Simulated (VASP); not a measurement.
## Gd: single point with r2SCAN

The system is Gd.

```
Gd
1.0
    -2.02500    2.02500    2.02500
     2.02500   -2.02500    2.02500
     2.02500    2.02500   -2.02500
Gd
1
Direct
  0.00000 0.00000 0.00000
```

This isn't the form of Gd at room conditions, which is hcp.

```yaml
Program: VASP 6.6.1
Task: single point
Functional: r2SCAN
Potentials_or_basis: VASP PAW PBE potentials, release 64 (Gd)
Cutoff: 520 eV
k_mesh: 9 × 9 × 9
Occupations: fermi-dirac, width 0.05 eV
Spin: non-collinear spin, typed start, spin-orbit coupling
Starting_moments: "[[4.95, 4.95, 0.0]] μB"
Dipole_correction: no
Further_INCAR_settings: ALGO = Normal; EDIFF = 1e-07; NBANDS = 29
```

```yaml
Pressure: 0.1 GPa
Net_moment: 7.94 μB per cell
Valence_electrons_inside_the_program's_atomic_spheres: Gd 15.22
```

Moments on the atoms (μB; x, y, z):
```
Gd  5.01 5.01 0.00
```

Run time: 41 min on 1 thread of AMD EPYC 9R45 96-Core Processor (Zen 5), with other jobs on the host, peak memory 0.49 GiB.

Caveat: the PAW data sets were made with another functional, which shifts forces and pressure a little. The state reached can hang on the start; a lower one may exist.
